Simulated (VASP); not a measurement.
# LiCl (P4_2/mnm) in VASP: notebook

Runs on LiCl. Level: PBE. Tasks: single point, relaxation of cell and atoms, relaxation of shape and atoms at fixed volume.

Program: VASP 6.6.1. These are calculated values, not measurements. Logs are shortened: lines on timing, memory, paths and dates and some standing lists are left out, and cuts for length are marked.

## 1. The cell of the first run

It takes space group P4_2/mnm (No. 136, tetragonal). The conventional cell has a = 6.905 Å, b = 6.905 Å, c = 4.034 Å, α = 90.00°, β = 90.00°, γ = 90.00°. Li (site symmetry m2m) has 4 Cl at 2.44 to 2.48 Å within 3.2 Å. Within 3.2 Å of Cl (site symmetry m2m) lie 4 Li at 2.44 to 2.48 Å.

## 2. Single point, PBE (24.04 Å³/atom)

Contents of INCAR:

```
PREC = Accurate
ENCUT = 520
EDIFF = 1E-6
ISMEAR = 0
SIGMA = 0.02
LREAL = F
LASPH = T
NELM = 60
ALGO = Normal
ISIF = 2
LWAVE = F
LCHARG = F
GGA = PE
NBANDS = 30
```

Contents of KPOINTS:

```
regular mesh
0
Gamma
  4 4 6
```

Contents of POSCAR:

```
LiCl
1.0
    6.9048746418      0.0000000000      0.0000000000
    0.0000000000      6.9048746418      0.0000000000
    0.0000000000      0.0000000000      4.0337980521
Li Cl
4 4
Direct
    0.6724646451      0.6724646451      0.0000000000
    0.8275353549      0.1724646451      0.5000000000
    0.3275353549      0.3275353549      0.0000000000
    0.1724646451      0.8275353549      0.5000000000
    0.8138918638      0.8138918638      0.5000000000
    0.6861081362      0.3138918638      0.0000000000
    0.1861081362      0.1861081362      0.5000000000
    0.3138918638      0.6861081362      0.0000000000
```

Potentials or basis: VASP PAW PBE potentials, release 64 (Li_sv, Cl).

Launch:

```console
cat potpaw_PBE.64/Li_sv/POTCAR potpaw_PBE.64/Cl/POTCAR > POTCAR
mpirun -np 1 vasp_std > vasp.out
```

OUTCAR:

```text
PREC = Accurate
   ENCUT = 520
   EDIFF = 1E-6
   ISMEAR = 0
   LREAL = F
   LASPH = T
   NELM = 60
   ISIF = 2
   GGA = PE

 ion  position               nearest neighbor table
   1  0.672  0.672  0.000-   5 2.44   5 2.44   8 2.48   6 2.48
   2  0.828  0.172  0.500-   6 2.44   6 2.44   7 2.48   5 2.48
   3  0.328  0.328  0.000-   7 2.44   7 2.44   8 2.48   6 2.48
   4  0.172  0.828  0.500-   8 2.44   8 2.44   5 2.48   7 2.48
   5  0.814  0.814  0.500-   1 2.44   1 2.44   4 2.48   2 2.48
   6  0.686  0.314  0.000-   2 2.44   2 2.44   3 2.48   1 2.48
   7  0.186  0.186  0.500-   3 2.44   3 2.44   4 2.48   2 2.48
   8  0.314  0.686  0.000-   4 2.44   4 2.44   1 2.48   3 2.48

  LATTYP: Found a simple tetragonal cell.
 ALAT       =     6.9048746418
 C/A-ratio  =     0.5841956967

  Lattice vectors:

 A1 = (   6.9048746418,   0.0000000000,   0.0000000000)
 A2 = (   0.0000000000,   6.9048746418,   0.0000000000)
 A3 = (   0.0000000000,   0.0000000000,   4.0337980521)

Analysis of symmetry for initial positions (statically):
=====================================================================
 Subroutine PRICEL returns:
 Original cell was already a primitive cell.

 Routine SETGRP: Setting up the symmetry group for a
 simple tetragonal supercell.

 Subroutine GETGRP returns: Found 16 space group operations
 (whereof  8 operations were pure point group operations)
 out of a pool of 16 trial point group operations.

The static configuration has the point symmetry D_2h.
 The point group associated with its full space group is D_4h.

Analysis of symmetry for dynamics (positions and initial velocities):
=====================================================================
 Subroutine PRICEL returns:
 Original cell was already a primitive cell.

 Routine SETGRP: Setting up the symmetry group for a
 simple tetragonal supercell.

 Subroutine GETGRP returns: Found 16 space group operations
 (whereof  8 operations were pure point group operations)
 out of a pool of 16 trial point group operations.

The dynamic configuration has the point symmetry D_2h.
 The point group associated with its full space group is D_4h.

 Subroutine INISYM returns: Found 16 space group operations
 (whereof  8 operations are pure point group operations),
 and found     1 'primitive' translations

----------------------------------------------------------------------------------------

                                     Primitive cell

  volume of cell :     192.3206
[... 106 lines left out ...]
   ISIF   =      2    stress and relaxation
   ISYM   =      2    0-nonsym 1-usesym 2-fastsym
   POTIM  = 0.5000    time-step for ionic-motion
   TEBEG  =    0.0;   TEEND  =   0.0 temperature during run
   PSTRESS=    0.0 pullay stress
   NELECT =      40.0000    total number of electrons
   NUPDOWN=      -1.0000    fix difference up-down
   EMIN   =  10.00;   EMAX   =-10.00  energy-range for DOS
   EFERMI =   0.00;   METHOD = LEGACY
   ISMEAR =     0;   SIGMA  =   0.02  broadening in eV -4-tet -1-fermi 0-gaus
   EFERMI_NEDOS =   21; number of points for ismear=-14 and -15
   IALGO  =     38    algorithm
   IMIX   =      4    mixing-type and parameters
     AMIX     =   0.40;   BMIX     =  1.00
     AMIX_MAG =   1.60;   BMIX_MAG =  1.00
  volume/ion in A,a.u.               =      24.04       162.23
  Fermi-wavevector in a.u.,A,eV,Ry     =   0.969958  1.832955 12.800612  0.940818
  Thomas-Fermi vector in A             =   2.100053
   LORBIT       =      0    0 simple, 1 ext, 2 COOP (PROOUT), +10 PAW based schemes
   GGA     = PE    functional components
   LHFCALC =     F    Hartree Fock is set to
   AEXX    =    0.0000 exact exchange contribution
   IVDW    =     0    specifies the selected vdW correction
   LEPSILON=     F    determine dielectric tensor
   LRPA    =     F    only Hartree local field effects (RPA)
 non-spin polarized calculation
 Gauss-broadening in eV      SIGMA  =   0.02
  energy-cutoff  :      520.00
  volume of cell :      192.32
 maximum number of plane-waves:      5224
 NGX is ok and might be reduce to    54

 number of electron      39.9999976 magnetization

 Free energy of the ion-electron system (eV)
  ---------------------------------------------------
  ext. energy  EPLUGINS =         0.00000000
  ---------------------------------------------------
  free energy    TOTEN  =       -29.59469393 eV

  energy without entropy =      -29.59469393  energy(sigma->0) =      -29.59469393

 E-fermi :  -1.9269     XC(G=0):  -7.0496

 val. band max:       -2.0293654434   @ k =   0.0000   0.0000   0.0000
 cond. band min:       3.6191383710   @ k =   0.0000   0.0000   0.0000
 fundamental gap:      5.6485038144
 Fermi energy:        -1.9268895842

 k-point     1 :       0.0000    0.0000    0.0000
  band No.  band energies     occupation
      1     -45.1787      2.00000
      2     -45.1780      2.00000
      3     -45.1772      2.00000
      4     -45.1772      2.00000
      5     -14.5102      2.00000
      6     -14.2834      2.00000
[... 781 lines left out ...]
     29       8.5451      0.00000
     30       8.5454      0.00000

------------------------ aborting loop because EDIFF is reached ----------------------------------------

  FORCE on cell =-STRESS in cart. coord.  units (eV):
  Direction    XX          YY          ZZ          XY          YZ          ZX
  --------------------------------------------------------------------------------------
  -------------------------------------------------------------------------------------
  Total       -2.0884168     -2.0884168     -2.2210667      0.0000000      0.0000000      0.0000000
  in kB      -17.3981074    -17.3981074    -18.5031823      0.0000000      0.0000000      0.0000000
  external PRESSURE =     -17.7664657 kB  Pullay stress =       0.0000000 kB

 VOLUME and BASIS-vectors are now :
 -----------------------------------------------------------------------------
  energy-cutoff  :      520.00
  volume of cell :      192.32
      direct lattice vectors                 reciprocal lattice vectors
     6.904874642  0.000000000  0.000000000     0.144825222  0.000000000  0.000000000
     0.000000000  6.904874642  0.000000000     0.000000000  0.144825222  0.000000000
     0.000000000  0.000000000  4.033798052     0.000000000  0.000000000  0.247905321

 POSITION                                       TOTAL-FORCE (eV/Angst)
 -----------------------------------------------------------------------------------
      4.64328      4.64328      0.00000        -0.008519     -0.008519      0.000000
      5.71403      1.19085      2.01690         0.008519     -0.008519      0.000000
      2.26159      2.26159      0.00000         0.008519      0.008519     -0.000000
      1.19085      5.71403      2.01690        -0.008519      0.008519     -0.000000
      5.61982      5.61982      2.01690        -0.008744     -0.008744      0.000000
      4.73749      2.16738      0.00000         0.008744     -0.008744      0.000000
      1.28505      1.28505      2.01690         0.008744      0.008744     -0.000000
      2.16738      4.73749      0.00000        -0.008744      0.008744     -0.000000
 -----------------------------------------------------------------------------------
    total drift:                                0.000000      0.000000     -0.000000

  FREE ENERGIE OF THE ION-ELECTRON SYSTEM (eV)
  ---------------------------------------------------
  free  energy   TOTEN  =       -29.5946939308 eV

  energy  without entropy=      -29.5946939308  energy(sigma->0) =      -29.59469393
```

OSZICAR:

```text
N       E                     dE             d eps       ncg     rms          rms(c)
DAV:   1     0.314988920248E+03    0.31499E+03   -0.16964E+04  1440   0.126E+03
DAV:   2     0.134622569946E+02   -0.30153E+03   -0.28819E+03  1804   0.287E+02
DAV:   3    -0.217718533570E+02   -0.35234E+02   -0.35064E+02  1798   0.930E+01
DAV:   4    -0.296817799174E+02   -0.79099E+01   -0.78843E+01  2802   0.289E+01
DAV:   5    -0.301400492305E+02   -0.45827E+00   -0.45819E+00  2020   0.852E+00    0.475E+00
DAV:   6    -0.295267694688E+02    0.61328E+00   -0.15062E+00  2002   0.505E+00    0.355E+00
DAV:   7    -0.295327194199E+02   -0.59500E-02   -0.44560E-01  2236   0.239E+00    0.214E+00
DAV:   8    -0.295886690332E+02   -0.55950E-01   -0.67629E-02  1762   0.136E+00    0.383E-01
DAV:   9    -0.295909583149E+02   -0.22893E-02   -0.80845E-03  2224   0.379E-01    0.142E-01
DAV:  10    -0.295946177141E+02   -0.36594E-02   -0.38523E-03  1704   0.318E-01    0.393E-02
DAV:  11    -0.295946669438E+02   -0.49230E-04   -0.15809E-04  2128   0.594E-02    0.115E-02
DAV:  12    -0.295946892168E+02   -0.22273E-04   -0.20226E-05  1916   0.230E-02    0.830E-03
DAV:  13    -0.295946934491E+02   -0.42324E-05   -0.72779E-06  1872   0.120E-02    0.139E-03
DAV:  14    -0.295946939308E+02   -0.48171E-06   -0.50665E-07  1432   0.401E-03
   1 F= -.29594694E+02 E0= -.29594694E+02  d E =-.686294E-15
```

stdout:

```text
POSCAR found type information on POSCAR LiCl
 POSCAR found :  2 types and       8 ions
 scaLAPACK will be used
 LDA part: xc-table for (Slater+PW92), standard interpolation
 POSCAR, INCAR and KPOINTS ok, starting setup
 FFT: planning ... GRIDC
 FFT: planning ... GRID_SOFT
 FFT: planning ... GRID
 WAVECAR not read
 entering main loop
```

It took 64 s on 1 thread of Intel Xeon 6975P-C (Granite Rapids), shared host; peak memory 0.32 GiB.

Results:

* Free energy: -29.5947 eV
* Largest force: 0.012 eV/Å
* Band gap on the k mesh: 5.65 eV

Forces in eV/Å, atoms in the order of the input:
```
Li  -0.009 -0.009  0.000
Li   0.009 -0.009  0.000
Li   0.009  0.009  0.000
Li  -0.009  0.009  0.000
Cl  -0.009 -0.009  0.000
Cl   0.009 -0.009  0.000
Cl   0.009  0.009  0.000
Cl  -0.009  0.009  0.000
```

Caveat: the cutoff is under 1.25 times the usual one of these potentials, so pressure, stress and relaxed cells hold a basis-set (Pulay) error. A k mesh can miss the band edges.

## 3. Relaxation of cell and atoms, PBE

This run uses another cell than the first one, of 15.89 Å³/atom.

Contents of INCAR:

```
SYSTEM = LiCl
PREC = Accurate
ENCUT = 600
EDIFF = 1E-7
ISMEAR = 0
SIGMA = 0.1
LREAL = .False.
LASPH = .True.
NELM = 60
ALGO = Normal
ISIF = 3
LWAVE = .False.
LCHARG = .False.
GGA = PE
IBRION = 2
NSW = 90
EDIFFG = -0.04
```

Contents of KPOINTS:

```
regular mesh
0
Gamma
  4 4 6
  0 0 0
```

Contents of POSCAR:

```
LiCl
1.0
    5.9934171700      0.0000000000      0.0000000000
    0.0000000000      5.9934171700      0.0000000000
    0.0000000000      0.0000000000      3.5398229300
Li Cl
4 4
Direct
    0.6823628100      0.6823628100      0.0000000000
    0.8176371900      0.1823628100      0.5000000000
    0.3176371900      0.3176371900      0.0000000000
    0.1823628100      0.8176371900      0.5000000000
    0.8176371900      0.8176371900      0.5000000000
    0.6823628100      0.3176371900      0.0000000000
    0.1823628100      0.1823628100      0.5000000000
    0.3176371900      0.6823628100      0.0000000000
```

Potentials or basis: VASP PAW PBE potentials, release 64 (Li_sv, Cl).

Launch:

```console
cat potpaw_PBE.64/Li_sv/POTCAR potpaw_PBE.64/Cl/POTCAR > POTCAR
mpirun -np 1 vasp_std > vasp.out
```

Run time: 4.3 min. Hardware: 1 thread of Intel Xeon 6975P-C (Granite Rapids), shared host; peak memory 0.27 GiB.

Results (log left out):

```
Free energy                           : -29.6650 eV
Relaxed volume                        : 21.70 Å³/atom
Relaxed cell                          : a = 6.638 Å, b = 6.638 Å, c = 3.940 Å, α = 90.00°, β = 90.00°, γ = 90.00°
Space group after relaxing (to 0.1 Å) : P4_2/mnm (No. 136)
Energy gained by relaxing             : 217.1 meV/atom
Ionic steps                           : 11
Pressure after relaxing               : 0.0 GPa
Largest force after relaxing          : 0.004 eV/Å
Band gap on the k mesh                : 5.93 eV
```

Forces in eV/Å, atoms in the order of the input:
```
Li  -0.003 -0.003  0.000
Li   0.003 -0.003  0.000
Li   0.003  0.003  0.000
Li  -0.003  0.003  0.000
Cl  -0.001 -0.001  0.000
Cl   0.001 -0.001  0.000
Cl   0.001  0.001  0.000
Cl  -0.001  0.001  0.000
```

Step by step:
```
step  energy change (eV)  largest force (eV/Å)  pressure (GPa)  volume (Å³)
   1              0.0000                0.3019           14.84       127.15
   2             -1.5280                0.1633            3.38       156.20
   3             -1.6929                0.1133            0.85       168.70
   4             -1.7084                0.0978            0.07       173.70
   5             -1.7086                0.0970           -0.08       174.74
   6             -1.7130                0.0993           -0.07       174.70
   7             -1.7223                0.1054           -0.07       174.60
   8             -1.7248                0.1157           -0.03       174.36
   9             -1.7264                0.1120           -0.05       174.45
  10             -1.7309                0.0849           -0.04       174.24
  11             -1.7370                0.0045            0.02       173.62
```

Final structure:
```xyz
8
Lattice="6.6385 0.0000 0.0000 0.0000 6.6385 0.0000 0.0000 0.0000 3.9397" Properties=species:S:1:pos:R:3 pbc="T T T"
Li    4.4548    4.4548    0.0000
Li    5.5030    1.1355    1.9698
Li    2.1837    2.1837    0.0000
Li    1.1355    5.5030    1.9698
Cl    5.3761    5.3761    1.9698
Cl    4.5816    2.0569    0.0000
Cl    1.2624    1.2624    1.9698
Cl    2.0569    4.5816    0.0000
```

Levels at points of the mesh, in eV from the valence-band top:
| k point | band 16 | band 17 | band 18 | band 19 | band 20 | band 21 | band 22 | band 23 | band 24 | band 25 |
| --- | --- | --- | --- | --- | --- | --- | --- | --- | --- | --- |
| (0.00, 0.00, 0.00) | -0.39 | -0.13 | -0.01 | -0.01 | 0.00 | 5.93 | 8.16 | 8.37 | 8.45 | 8.45 |
| (0.50, 0.00, 0.00) | -0.59 | -0.25 | -0.25 | -0.18 | -0.18 | 7.11 | 7.11 | 8.04 | 8.04 | 9.52 |
| (0.50, 0.50, 0.00) | -0.53 | -0.41 | -0.41 | -0.36 | -0.36 | 7.40 | 7.40 | 7.54 | 7.54 | 9.65 |
| (0.00, 0.00, 0.50) | -0.77 | -0.59 | -0.59 | -0.54 | -0.54 | 8.09 | 8.09 | 9.08 | 9.08 | 9.19 |
| (0.50, 0.00, 0.50) | -0.63 | -0.53 | -0.53 | -0.32 | -0.32 | 8.09 | 8.09 | 8.21 | 8.21 | 8.58 |
| (0.50, 0.50, 0.50) | -0.56 | -0.51 | -0.51 | -0.37 | -0.37 | 7.30 | 7.30 | 7.73 | 7.73 | 9.22 |

Caveat: the cutoff is under 1.25 times the usual one of these potentials, so pressure, stress and relaxed cells hold a basis-set (Pulay) error; the volume moved by over 15 % at a fixed basis, so the end points are rough.

## 4. Relaxation of shape and atoms at fixed volume, PBE (19.23 Å³/atom)

This run uses another cell than the first one, of 19.23 Å³/atom.

Contents of INCAR:

```
  ALGO = Normal
  EDIFF = 1E-6
  EDIFFG = -0.01
  ENCUT = 600
  GGA = PE
  IBRION = 2
  ISIF = 4
  ISMEAR = 0
  LASPH = T
  LCHARG = F
  LREAL = F
  LWAVE = F
  NELM = 80
  NSW = 50
  PREC = Accurate
  SIGMA = 0.02
```

Contents of KPOINTS:

```
k-points
0
Gamma
  4 4 6
```

Contents of POSCAR:

```
LiCl
1.0
    6.2788130087      0.0000000000      0.0000000000
    0.0000000000      6.2788130087      0.0000000000
    0.0000000000      0.0000000000      3.9026592783
Li Cl
4 4
Direct
    0.6716407508      0.6716407508      0.0000000000
    0.8283592492      0.1716407508      0.5000000000
    0.3283592492      0.3283592492      0.0000000000
    0.1716407508      0.8283592492      0.5000000000
    0.8036547373      0.8036547373      0.5000000000
    0.6963452627      0.3036547373      0.0000000000
    0.1963452627      0.1963452627      0.5000000000
    0.3036547373      0.6963452627      0.0000000000
```

Launch:

```console
cat potpaw_PBE.64/Li_sv/POTCAR potpaw_PBE.64/Cl/POTCAR > POTCAR
mpirun -np 1 vasp_std > vasp.out
```

Run time: 5.2 min. Hardware: 1 thread of Intel Xeon 6975P-C (Granite Rapids), shared host; peak memory 0.31 GiB.

The run converged. Its results:

```
Free energy                  : -29.4918 eV
Energy gained by relaxing    : 0.7 meV/atom
Ionic steps                  : 10
Pressure after relaxing      : 3.1 GPa
Largest force after relaxing : 0.004 eV/Å
Band gap on the k mesh       : 6.19 eV
```

Forces in eV/Å, atoms in the order of the input:
```
Li   0.002  0.002  0.000
Li  -0.002  0.002  0.000
Li  -0.002 -0.002  0.000
Li   0.002 -0.002  0.000
Cl   0.003  0.003  0.000
Cl  -0.003  0.003  0.000
Cl  -0.003 -0.003  0.000
Cl   0.003 -0.003  0.000
```

The path:
```csv
step,energy change (eV),largest force (eV/Å),pressure (GPa),volume (Å³)
1,0.0000,0.0257,3.48,153.86
2,-0.0003,0.0245,3.47,153.86
3,-0.0012,0.0222,3.44,153.86
4,-0.0026,0.0187,3.38,153.86
5,-0.0045,0.0145,3.26,153.86
6,-0.0049,0.0269,3.00,153.86
7,-0.0052,0.0220,3.11,153.86
8,-0.0046,0.0485,3.07,153.86
9,-0.0054,0.0107,3.09,153.86
10,-0.0056,0.0038,3.08,153.86
```

Final structure:
```
CELL_PARAMETERS angstrom
6.18122 0.00000 0.00000
0.00000 6.18122 0.00000
0.00000 0.00000 4.02686
ATOMIC_POSITIONS crystal
Li 0.67417 0.67417 0.00000
Li 0.82583 0.17416 0.50000
Li 0.32583 0.32583 0.00000
Li 0.17416 0.82583 0.50000
Cl 0.79854 0.79854 0.50000
Cl 0.70146 0.29854 0.00000
Cl 0.20146 0.20146 0.50000
Cl 0.29854 0.70146 0.00000
```

Levels at points of the mesh, in eV from the valence-band top:
```tsv
k point	band 18	band 19	band 20	band 21	band 22	band 23
(0.00, 0.00, 0.00)	-0.02	0.00	0.00	6.19	7.97	8.09
(0.50, 0.00, 0.00)	-0.59	-0.17	-0.17	7.45	7.45	8.06
(0.50, 0.50, 0.00)	-0.82	-0.53	-0.53	7.46	7.46	7.91
(0.00, 0.00, 0.50)	-0.80	-0.68	-0.68	8.37	8.37	9.30
(0.50, 0.00, 0.50)	-0.67	-0.34	-0.34	8.14	8.14	8.54
(0.50, 0.50, 0.50)	-0.66	-0.37	-0.37	7.22	7.22	7.72
```

Caveat: the cutoff is under 1.25 times the usual one of these potentials, so pressure, stress and relaxed cells hold a basis-set (Pulay) error.

(Part 1 of 2 ends here.)
